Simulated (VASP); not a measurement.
# Ta2B2C3 (P-3m1) in VASP: relaxation of shape and atoms at fixed volume with PBE

Aim: the relaxation of shape and atoms at fixed volume of Ta2B2C3 with PBE.

Program: VASP 6.6.1. These are calculated values, not measurements. Logs are shortened: lines on timing, memory, paths and dates and some standing lists are left out, and cuts for length are marked.

### Step 1. The cell of the first run

The structure is trigonal, space group P-3m1 (No. 164). Conventional cell: a = 2.914 Å, b = 2.914 Å, c = 11.624 Å, α = 90.00°, β = 90.00°, γ = 120.00°. Ta (site symmetry 3m) has 6 C at 2.20 to 2.50 Å and 3 B at 2.54 Å and 6 Ta at 2.91 Å within 3.0 Å. B (site symmetry 3m) has 3 C at 1.68 Å within 2.2 Å. C (site symmetry 3m) has 3 B at 1.68 Å within 2.2 Å. C (site symmetry -3m) has 6 Ta at 2.20 Å and 6 C at 2.91 Å within 3.0 Å.

### Step 2. Relaxation of shape and atoms at fixed volume, PBE (12.21 Å³/atom)

The input, INCAR:

```
SYSTEM = Ta2B2C3
PREC = Accurate ; ENCUT = 600
EDIFF = 1E-7 ; ISMEAR = 0
SIGMA = 0.1 ; LREAL = .FALSE.
LASPH = .TRUE. ; NELM = 120
ALGO = Normal ; ISIF = 4
LWAVE = .FALSE. ; LCHARG = .FALSE.
GGA = PE ; IBRION = 2
NSW = 50 ; EDIFFG = -0.01
GGA_COMPAT = .FALSE. ; NELMIN = 4
```

The input, KPOINTS:

```
Automatic mesh
0
G
  12 12 4
  0 0 0
```

The input, POSCAR:

```
Ta2B2C3
1.0
    2.9143764098      0.0000000000      0.0000000000
   -1.4571882049      2.5239240071      0.0000000000
    0.0000000000      0.0000000000     11.6243160683
Ta B C
2 2 3
Direct
    0.3333333333      0.6666666667      0.1225852149
    0.6666666667      0.3333333333      0.8774147851
    0.0000000000      0.0000000000      0.2865395392
    0.0000000000      0.0000000000      0.7134604608
    0.3333333333      0.6666666667      0.7185655500
    0.6666666667      0.3333333333      0.2814344500
    0.0000000000      0.0000000000      0.0000000000
```

Potentials or basis: VASP PAW PBE potentials, release 64 (Ta_pv, B, C).

On the command line:

```console
cat potpaw_PBE.64/Ta_pv/POTCAR potpaw_PBE.64/B/POTCAR potpaw_PBE.64/C/POTCAR > POTCAR
mpirun -np 1 vasp_std > vasp.out
```

OUTCAR:

```text
SYSTEM = Ta2B2C3
   PREC = Accurate
   ENCUT = 600
   EDIFF = 1E-7
   ISMEAR = 0
   LREAL = .FALSE.
   LASPH = .TRUE.
   NELM = 120
   ISIF = 4
   GGA = PE
   IBRION = 2
   NSW = 50
   EDIFFG = -0.01
   NELMIN = 4

 ion  position               nearest neighbor table
   1  0.333  0.667  0.123-   7 2.20   7 2.20   7 2.20   6 2.50   6 2.50   6 2.50   3 2.54   3 2.54
                             3 2.54   2 3.31   2 3.31   2 3.31
   2  0.667  0.333  0.877-   7 2.20   7 2.20   7 2.20   5 2.50   5 2.50   5 2.50   4 2.54   4 2.54
                             4 2.54   1 3.31   1 3.31   1 3.31
   3  0.000  0.000  0.287-   6 1.68   6 1.68   6 1.68   1 2.54   1 2.54   1 2.54
   4  0.000  0.000  0.713-   5 1.68   5 1.68   5 1.68   2 2.54   2 2.54   2 2.54
   5  0.333  0.667  0.719-   4 1.68   4 1.68   4 1.68   2 2.50   2 2.50   2 2.50
   6  0.667  0.333  0.281-   3 1.68   3 1.68   3 1.68   1 2.50   1 2.50   1 2.50
   7  0.000  0.000  0.000-   1 2.20   2 2.20   2 2.20   1 2.20   2 2.20   1 2.20

  LATTYP: Found a hexagonal cell.
 ALAT       =     2.9143764098
 C/A-ratio  =     3.9886117762

  Lattice vectors:

 A1 = (   2.9143764098,   0.0000000000,   0.0000000000)
 A2 = (  -1.4571882049,   2.5239240071,   0.0000000000)
 A3 = (   0.0000000000,   0.0000000000,  11.6243160683)

Analysis of symmetry for initial positions (statically):
=====================================================================
 Subroutine PRICEL returns:
 Original cell was already a primitive cell.

 Routine SETGRP: Setting up the symmetry group for a
 hexagonal supercell.

 Subroutine GETGRP returns: Found 12 space group operations
 (whereof 12 operations were pure point group operations)
 out of a pool of 24 trial point group operations.

The static configuration has the point symmetry D_3d.

Analysis of symmetry for dynamics (positions and initial velocities):
=====================================================================
 Subroutine PRICEL returns:
 Original cell was already a primitive cell.

 Routine SETGRP: Setting up the symmetry group for a
 hexagonal supercell.

 Subroutine GETGRP returns: Found 12 space group operations
 (whereof 12 operations were pure point group operations)
 out of a pool of 24 trial point group operations.

The dynamic configuration has the point symmetry D_3d.

 Subroutine INISYM returns: Found 12 space group operations
 (whereof 12 operations are pure point group operations),
 and found     1 'primitive' translations

[... 125 lines left out ...]
  volume/ion in A,a.u.               =      12.21        82.43
  Fermi-wavevector in a.u.,A,eV,Ry     =   1.270862  2.401581 21.974636  1.615090
  Thomas-Fermi vector in A             =   2.403826
   LORBIT       =      0    0 simple, 1 ext, 2 COOP (PROOUT), +10 PAW based schemes
   GGA     = PE    functional components
   LHFCALC =     F    Hartree Fock is set to
   AEXX    =    0.0000 exact exchange contribution
   IVDW    =     0    specifies the selected vdW correction
   LEPSILON=     F    determine dielectric tensor
   LRPA    =     F    only Hartree local field effects (RPA)
 conjugate gradient relaxation of ions
 non-spin polarized calculation
 Gauss-broadening in eV      SIGMA  =   0.10
  energy-cutoff  :      600.00
  volume of cell :       85.50
 maximum number of plane-waves:      2876
   NGX = 11   NGY = 11   NGZ = 47

--------------------------------------- Ionic step        1  -------------------------------------------

 number of electron      40.0000003 magnetization

 Free energy of the ion-electron system (eV)
  ---------------------------------------------------
  ext. energy  EPLUGINS =         0.00000000
  ---------------------------------------------------
  free energy    TOTEN  =       -65.48894135 eV

  energy without entropy =      -65.48581251  energy(sigma->0) =      -65.48737693

------------------------ aborting loop because EDIFF is reached ----------------------------------------

  FORCE on cell =-STRESS in cart. coord.  units (eV):
  Direction    XX          YY          ZZ          XY          YZ          ZX
  --------------------------------------------------------------------------------------
  -------------------------------------------------------------------------------------
  Total       -4.9253433     -4.9253433     -3.0853532      0.0000000      0.0000000      0.0000000
  in kB      -92.2906620    -92.2906620    -57.8130852      0.0000000      0.0000000      0.0000000
  external PRESSURE =     -80.7981364 kB  Pullay stress =       0.0000000 kB
[... 104 lines left out ...]
  FREE ENERGIE OF THE ION-ELECTRON SYSTEM (eV)
  ---------------------------------------------------
  free  energy   TOTEN  =       -65.5125043183 eV

  energy  without entropy=      -65.5093021461  energy(sigma->0) =      -65.51090323

[... ionic steps 4 to 7 ...]

--------------------------------------- Ionic step        8  -------------------------------------------

 number of electron      39.9999999 magnetization

------------------------ aborting loop because EDIFF is reached ----------------------------------------
[... 77 lines left out ...]
--------------------------------------- Ionic step       10  -------------------------------------------

 number of electron      39.9999999 magnetization

 Free energy of the ion-electron system (eV)
  ---------------------------------------------------
  ext. energy  EPLUGINS =         0.00000000
  ---------------------------------------------------
  free energy    TOTEN  =       -65.56454356 eV

  energy without entropy =      -65.56146350  energy(sigma->0) =      -65.56300353

 E-fermi :   4.3855     XC(G=0): -10.4287

 val. band max:        4.2992164056   @ k =   0.1667   0.1667   0.5000
 cond. band min:       4.4259232004   @ k =   0.0833   0.0000   0.5000
 fundamental gap:      0.1267067948
 Fermi energy:         4.3855270673

 k-point     1 :       0.0000    0.0000    0.0000
  band No.  band energies     occupation
      1     -30.6921      2.00000
      2     -30.3831      2.00000
      3     -29.7355      2.00000
      4     -29.7355      2.00000
      5     -29.7209      2.00000
      6     -29.7209      2.00000
[... 637 lines left out ...]
     23       5.9170      0.00000
     24       6.7879      0.00000

 [... further k-points ...]

------------------------ aborting loop because EDIFF is reached ----------------------------------------

  FORCE on cell =-STRESS in cart. coord.  units (eV):
  Direction    XX          YY          ZZ          XY          YZ          ZX
  --------------------------------------------------------------------------------------
  -------------------------------------------------------------------------------------
  Total       -0.0519286     -0.0519286     -0.0695289      0.0000000      0.0000000     -0.0000000
  in kB       -0.9730336     -0.9730336     -1.3028262      0.0000000      0.0000000     -0.0000000
  external PRESSURE =      -1.0829644 kB  Pullay stress =       0.0000000 kB
[... 22 lines left out ...]
  FREE ENERGIE OF THE ION-ELECTRON SYSTEM (eV)
  ---------------------------------------------------
  free  energy   TOTEN  =       -65.5645435611 eV

  energy  without entropy=      -65.5614634955  energy(sigma->0) =      -65.56300353

 reached required accuracy - stopping structural energy minimisation
```

CONTCAR:

```text
Ta2B2C3
   1.00000000000000
     2.8791308025741462   -0.0000000000000000   -0.0000000000000000
    -1.4395654012870731    2.4934004158578835   -0.0000000000000000
    -0.0000000000000000    0.0000000000000002   11.9106620991032663
  Ta              B               C
     2     2     3
Direct
     0.3333333332999970    0.6666666667000030    0.1183276052500166
     0.6666666667000030    0.3333333332999970    0.8816723947499834
     0.0000000000000000    0.0000000000000000    0.2766478356767418
     0.0000000000000000    0.0000000000000000    0.7233521643232581
     0.3333333332999970    0.6666666667000030    0.7282459307014416
     0.6666666667000030    0.3333333332999970    0.2717540692985582
     0.0000000000000000    0.0000000000000000    0.0000000000000000

  0.00000000E+00  0.00000000E+00  0.00000000E+00
  0.00000000E+00  0.00000000E+00  0.00000000E+00
  0.00000000E+00  0.00000000E+00  0.00000000E+00
  0.00000000E+00  0.00000000E+00  0.00000000E+00
  0.00000000E+00  0.00000000E+00  0.00000000E+00
  0.00000000E+00  0.00000000E+00  0.00000000E+00
  0.00000000E+00  0.00000000E+00  0.00000000E+00
```

It took 28 min on 1 thread of Oxide Virtual Turin-like, shared host; peak memory 0.31 GiB.

Results:

- Free energy: -65.5645 eV
- Energy gained by relaxing: 10.8 meV/atom
- Ionic steps: 10
- Pressure after relaxing: -0.1 GPa
- Band gap on the k mesh: zero (bands 20 and 21 overlap by 0.65 eV)

Forces on the atoms (eV/Å):
```
Ta   0.000  0.000  0.000
Ta   0.000  0.000  0.000
B    0.000  0.000  0.003
B    0.000  0.000 -0.003
C    0.000  0.000  0.000
C    0.000  0.000  0.000
C    0.000  0.000  0.000
```

Step by step:
| step | energy change (eV) | largest force (eV/Å) | pressure (GPa) | volume (Å³) |
| --- | --- | --- | --- | --- |
| 1 | 0.0000 | 0.2791 | -8.08 | 85.50 |
| 2 | -0.0200 | 0.2440 | -6.64 | 85.50 |
| 3 | -0.0236 | 0.2891 | -5.73 | 85.50 |
| 4 | -0.0416 | 0.2502 | -4.71 | 85.50 |
| 5 | -0.0712 | 0.1875 | -1.52 | 85.50 |
| 6 | -0.0724 | 0.2520 | -0.66 | 85.50 |
| 7 | -0.0675 | 0.4354 | 0.75 | 85.50 |
| 8 | -0.0755 | 0.0365 | -0.13 | 85.50 |
| 9 | -0.0755 | 0.0236 | -0.09 | 85.50 |
| 10 | -0.0756 | 0.0027 | -0.11 | 85.50 |

Final structure:
```cif
data_structure
_symmetry_space_group_name_H-M 'P 1'
_symmetry_Int_Tables_number 1
_cell_length_a 2.8791
_cell_length_b 2.8791
_cell_length_c 11.9107
_cell_angle_alpha 90.000
_cell_angle_beta 90.000
_cell_angle_gamma 120.000
_cell_volume 85.50
loop_
_atom_site_label
_atom_site_type_symbol
_atom_site_fract_x
_atom_site_fract_y
_atom_site_fract_z
_atom_site_occupancy
Ta1 Ta 0.33333 0.66667 0.11833 1
Ta2 Ta 0.66667 0.33333 0.88167 1
B1 B 0.00000 0.00000 0.27665 1
B2 B 0.00000 0.00000 0.72335 1
C1 C 0.33333 0.66667 0.72825 1
C2 C 0.66667 0.33333 0.27175 1
C3 C 0.00000 0.00000 0.00000 1
```

Caveat: spin-orbit coupling is left out, which moves the levels of the heavy elements; this functional lacks dispersion, which binds layers or chains, so the pressure and a relaxed spacing across them are unreliable.

The gap in the log of VASP goes by the Fermi energy; the results here count the filled bands.